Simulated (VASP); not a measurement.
Here is a VASP 6.6.1 calculation.

Contents of INCAR:

```
PREC = Accurate
ENCUT = 500
EDIFF = 1E-7
ISMEAR = 0
SIGMA = 0.02
LREAL = F
LASPH = T
NELM = 120
ALGO = Normal
ISIF = 3
LWAVE = F
LCHARG = F
IBRION = 2
NSW = 100
EDIFFG = -0.002
GGA_COMPAT = F
NELMIN = 4
```

The input KPOINTS:

```
regular mesh
0
Gamma
  10 10 10
```

File POSCAR:

```
Si
1.0
    0.0000000000      2.7200000000      2.7200000000
    2.7200000000      0.0000000000      2.7200000000
    2.7200000000      2.7200000000      0.0000000000
Si
2
Direct
    0.0000000000      0.0000000000      0.0000000000
    0.2500000000      0.2500000000      0.2500000000
```

Potentials or basis: VASP PAW LDA potentials, release 64 (Si).

Run with:

```bash
$ cat potpaw_LDA.64/Si/POTCAR > POTCAR
$ mpirun -np 1 vasp_std > vasp.out
```

Q: Estimate the relaxed volume.

A: 19.71 Å³/atom.

Q: What does it give for the relaxed cell?

A: a = 3.820 Å, b = 3.820 Å, c = 3.820 Å, α = 60.00°, β = 60.00°, γ = 60.00°.

Final structure:
```cif
data_structure
_symmetry_space_group_name_H-M 'P 1'
_symmetry_Int_Tables_number 1
_cell_length_a 3.8204
_cell_length_b 3.8204
_cell_length_c 3.8204
_cell_angle_alpha 60.000
_cell_angle_beta 60.000
_cell_angle_gamma 60.000
_cell_volume 39.43
loop_
_atom_site_label
_atom_site_type_symbol
_atom_site_fract_x
_atom_site_fract_y
_atom_site_fract_z
_atom_site_occupancy
Si1 Si 0.00000 0.00000 0.00000 1
Si2 Si 0.25000 0.25000 0.25000 1
```

The LDA cell relaxation behind this (2 atoms in its input) needed 16 s on one MPI rank of Intel Xeon (Emerald Rapids). The host was shared with other jobs, which can slow a run.
